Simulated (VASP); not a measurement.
Here is a VASP 6.6.1 calculation.

File INCAR:

```
SYSTEM = Ge
PREC = Accurate
ENCUT = 520
EDIFF = 1E-6
ISMEAR = 0
SIGMA = 0.15
LREAL = .False.
LASPH = .True.
NELM = 100
ALGO = Normal
ISIF = 2
LWAVE = .False.
LCHARG = .False.
GGA = PS
NBANDS = 13
```

Contents of KPOINTS:

```
regular mesh
0
Gamma
  28 28 26
  0 0 0
```

File POSCAR:

```
Ge
1.0
    1.3603016240     -2.4788570173      0.0000000000
    1.3603016240      2.4788570173      0.0000000000
    0.0000000000      0.0000000000      2.7301004696
Ge
1
Direct
    0.5000000000      0.5000000000      0.0000000000
```

Potentials or basis: VASP PAW PBE potentials, release 64 (Ge_d).

Command:

```console
$ cat potpaw_PBE.64/Ge_d/POTCAR > POTCAR
$ mpirun -np 1 vasp_std > vasp.out
```

Question: What does it give for the band gap on the k mesh?

Answer: Zero (bands 7 and 8 overlap by 9.31 eV).

Question: What does it give for the pressure?

Answer: 0.4 GPa.

Stress tensor (GPa, compression positive):
```
 4.51  0.00  0.00
 0.00  1.87  0.00
 0.00  0.00 -5.26
```

Caveat: the stress differs along the axes, from -5 to 5 GPa; the PAW data sets were made with another functional, which shifts forces and pressure a little.

Timing: the PBEsol single point behind this needed 2.8 min on one MPI rank of Intel Xeon 6975P-C (Granite Rapids). The host was shared with other jobs.
